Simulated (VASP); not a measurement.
Crystal: Hf5C3.

```
CELL_PARAMETERS angstrom
5.26000 -2.35250 0.00000
5.26000 2.35250 0.00000
-5.25913 0.00000 5.26087
ATOMIC_POSITIONS crystal
Hf 0.70000 0.70000 0.80000
Hf 0.90000 0.90000 0.60000
Hf 0.10000 0.10000 0.40000
Hf 0.30000 0.30000 0.20000
Hf 0.50000 0.50000 0.00000
C 0.80000 0.80000 0.20000
C 0.00000 0.00000 0.00000
C 0.20000 0.20000 0.80000
```

This cell differs from its parent crystal: atoms taken out.

| Item | Value |
| --- | --- |
| Program | VASP 6.6.1 |
| Task | relaxation of cell and atoms |
| Functional | PBE |
| Potentials or basis | VASP PAW PBE potentials, release 64 (Hf_pv, C) |
| Cutoff | 600 eV |
| k mesh | 4 × 4 × 3 |
| Occupations | gaussian, width 0.2 eV |
| Spin | no spin polarisation |

At the start: pressure -10.6 GPa; volume 16.27 Å³/atom.

Question: Where does the relaxation end?

Answer: Over 11 steps the energy falls by 78.2 meV/atom and the volume is 15.55 Å³/atom (-4.4 %); space group C2/m (No. 12, to 0.1 Å) before and after.

The path:
```csv
step,energy change (eV),largest force (eV/Å),pressure (GPa),volume (Å³)
1,0.0000,2.2108,-10.63,130.20
2,0.4458,1.3157,27.13,110.89
3,-0.4521,1.1682,2.14,121.57
4,-0.4526,1.1270,2.62,121.30
5,-0.5928,0.3013,1.24,123.22
6,-0.6053,0.2678,0.82,123.99
7,-0.6163,0.1802,-1.72,125.59
8,-0.6200,0.1154,-0.91,125.05
9,-0.6229,0.0969,0.69,124.06
10,-0.6239,0.0894,0.14,124.39
11,-0.6253,0.0566,0.12,124.44
```

Final structure:
```yaml
crystal:
  lattice:
    - [5.22170, -2.29853, 0.06054]
    - [5.22170, 2.29853, 0.06054]
    - [-5.16043, 0.00000, 5.12415]
  atoms:
    - { symbol: Hf, position: [0.71786, 0.71786, 0.81901] }
    - { symbol: Hf, position: [0.90849, 0.90849, 0.60144] }
    - { symbol: Hf, position: [0.09151, 0.09151, 0.39856] }
    - { symbol: Hf, position: [0.28214, 0.28214, 0.18099] }
    - { symbol: Hf, position: [0.50000, 0.50000, 0.00000] }
    - { symbol: C, position: [0.80281, 0.80281, 0.20387] }
    - { symbol: C, position: [0.00000, 0.00000, 0.00000] }
    - { symbol: C, position: [0.19719, 0.19719, 0.79613] }
```

Caveat: the k points lie up to 0.40 Å⁻¹ apart in the final cell, too coarse for converged energies and pressures of a metal; the cell differs from its parent crystal (atoms taken out); the relaxation stopped at a loose force limit of 0.08 eV/Å, so its end isn't a converged minimum.

Run time: the PBE cell relaxation behind this (8 atoms in its input) needed 18 min on one MPI rank of Intel Xeon Platinum 8259CL (Skylake/Cascade Lake). Launch command: `mpirun -np 1 vasp_std > vasp.out`. The host was shared, so the time is rough.
